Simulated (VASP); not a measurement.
Write the native input for VASP 6.6.1 that does the following.

```
Task                                : relaxation of the atoms
Functional                          : PBEsol
Potentials or basis                 : VASP PAW PBE potentials, release 64 (Al, C)
Cutoff                              : 520 eV
k mesh                              : 9 × 3 × 1
Occupations                         : gaussian, width 0.1 eV
Spin                                : no spin polarisation
Dipole correction                   : yes
Atoms held fixed (from 0)           : [0, 1, 2, 3, 4, 5, 6, 7, 8]
Further INCAR settings              : ALGO = Normal; EDIFF = 1e-07; NELMDL = -8; IBRION = 2; EDIFFG = -0.025; NSW = 36
Atoms held along some axes (from 0) : atom 9 along a and b
```

The structure of Al9C lies in POSCAR:

```
Al9C
1.0
    2.8360890835      0.0000000000      0.0000000000
   -1.4180445418      9.6401013233      0.0000000000
    0.0000000000      0.0000000000     20.2523775103
Al C
9 1
Selective dynamics
Direct
    0.5324569575      0.0649139150      0.1975076752  F F F
    0.6709806898      0.3419613796      0.2463716781  F F F
    0.2986854362      0.5973708725      0.2561444787  F F F
    0.9263901827      0.8527803654      0.2659172793  F F F
    0.0640247854      0.1277465533      0.3150759955  F F F
    0.2000840281      0.4041004178      0.3702277336  F F F
    0.8287416339      0.6594765634      0.3778305236  F F F
    0.4529560429      0.9112537669      0.3867831576  F F F
    0.5925587471      0.1816395529      0.4321654337  F F F
    0.5925587471      0.1816395529      0.5299317329  F F T
```

One way to write it, as run:

INCAR

```
SYSTEM = Al9C
ALGO = Normal ; DIPOL = 0.5 0.5 0.338
EDIFF = 1E-7 ; EDIFFG = -0.025
ENCUT = 520 ; GGA = PS
GGA_COMPAT = .FALSE. ; IBRION = 2
IDIPOL = 3 ; ISIF = 2
ISMEAR = 0 ; LASPH = .TRUE.
LCHARG = .FALSE. ; LDIPOL = .TRUE.
LREAL = .FALSE. ; LWAVE = .FALSE.
NELM = 120 ; NELMDL = -8
NELMIN = 4 ; NSW = 36
PREC = Accurate ; SIGMA = 0.1
```

KPOINTS

```
k-points
0
G
  9 3 1
  0 0 0
```

Potentials or basis: VASP PAW PBE potentials, release 64 (Al, C).

The run is started by

```console
$ cat potpaw_PBE.64/Al/POTCAR potpaw_PBE.64/C/POTCAR > POTCAR
$ mpirun -np 1 vasp_std > vasp.out
```

It gave:

```yaml
Energy_gained_by_relaxing: 0.3 meV/atom
Ionic_steps: 3
Band_gap_on_the_k_mesh: zero (an odd number of electrons rules out a gap without spin polarisation)
```

Wall time 13 min on 1 thread of Intel Xeon 8259CL (shared host), peak memory 0.7 GiB.
